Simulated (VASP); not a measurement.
A run of VASP 6.6.1 is set up as follows.

INCAR

```
ALGO = Normal ; EDIFF = 1E-7
EDIFFG = -0.08 ; ENCUT = 600
GGA = PE ; GGA_COMPAT = F
IBRION = 2 ; ISIF = 3
ISMEAR = 0 ; LASPH = T
LCHARG = F ; LREAL = F
LWAVE = F ; NELM = 120
NELMIN = 4 ; NSW = 36
PREC = Accurate ; SIGMA = 0.15
```

The input KPOINTS:

```
k-points
0
Gamma
  2 2 3
```

The input POSCAR:

```
BeTeS4
1.0
    5.6669260900      0.0000000000      0.0000000000
    0.0000000000      5.6669260900      0.0000000000
    0.0000000000      0.0000000000      4.5373925400
Be Te S
1 1 4
Direct
    0.0000000000      0.0000000000      0.0000000000
    0.5000000000      0.5000000000      0.0000000000
    0.0000000000      0.5000000000      0.7157277400
    0.5000000000      0.0000000000      0.7157277400
    0.0000000000      0.5000000000      0.2842722600
    0.5000000000      0.0000000000      0.2842722600
```

Potentials or basis: VASP PAW PBE potentials, release 64 (Be, Te, S).

Launch:

```sh
$ cat potpaw_PBE.64/Be/POTCAR potpaw_PBE.64/Te/POTCAR potpaw_PBE.64/S/POTCAR > POTCAR
$ mpirun -np 1 vasp_std > vasp.out
```

(1) Predict the relaxed cell.

(2) What does it give for the space group after relaxing (to 0.1 Å)?

## Answers

(1) a = 5.276 Å, b = 5.276 Å, c = 5.142 Å, α = 90.00°, β = 90.00°, γ = 90.00°.

(2) P4/mmm (No. 123).

Caveat: the k points lie up to 0.60 Å⁻¹ apart in the final cell.

Time and hardware: the PBE cell relaxation behind this (6 atoms in its input) took 8.1 min (wall time) on one MPI rank of Intel Xeon (Emerald Rapids). The host was shared with other jobs, which can slow a run.
